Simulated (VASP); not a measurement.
TiCo:

```
Co Ti
1.0
     2.98611    0.00000    0.00000
     0.00000    2.98611    0.00000
     0.00000    0.00000    2.98611
Co Ti
1 1
Direct
  0.50000 0.50000 0.50000
  0.00000 0.00000 0.00000
```

| Property | Result |
| --- | --- |
| Program | VASP 6.6.1 |
| Task | relaxation of cell and atoms |
| Functional | PBEsol |
| Potentials or basis | VASP PAW PBE potentials, release 64 (Co, Ti_sv) |
| Cutoff | 600 eV |
| k mesh | 9 × 9 × 9 |
| Occupations | fermi-dirac, width 0.05 eV |
| Spin | collinear spin, ferromagnetic start |
| Starting moments | [2.0, 1.0] μB |

At the start: pressure -8.7 GPa; volume 13.31 Å³/atom.

Where does the relaxation end?

Over 3 steps the energy falls by 19.2 meV/atom and the volume is 12.64 Å³/atom (-5.0 %); space group Pm-3m (No. 221, to 0.1 Å) before and after; moment 0.57 μB per cell.

Step by step:
```csv
step,energy change (eV),largest force (eV/Å),pressure (GPa),volume (Å³)
1,0.0000,0.0000,-8.65,26.63
2,0.0064,0.0000,11.41,23.95
3,-0.0384,0.0000,-0.05,25.29
```

Final structure:
```
Co Ti
1.0
     2.93515    0.00000    0.00000
     0.00000    2.93515    0.00000
     0.00000    0.00000    2.93515
Co Ti
1 1
Direct
  0.50000 0.50000 0.50000
  0.00000 0.00000 0.00000
```

Caveat: the PAW data sets were made with another functional, which shifts forces and pressure a little.

Run time: the PBEsol cell relaxation behind this (2 atoms in its input) took 98 s on one MPI rank of Intel Xeon Platinum 8259CL (Skylake/Cascade Lake). Command: `mpirun -np 1 vasp_std > vasp.out`. The host was shared with other jobs.
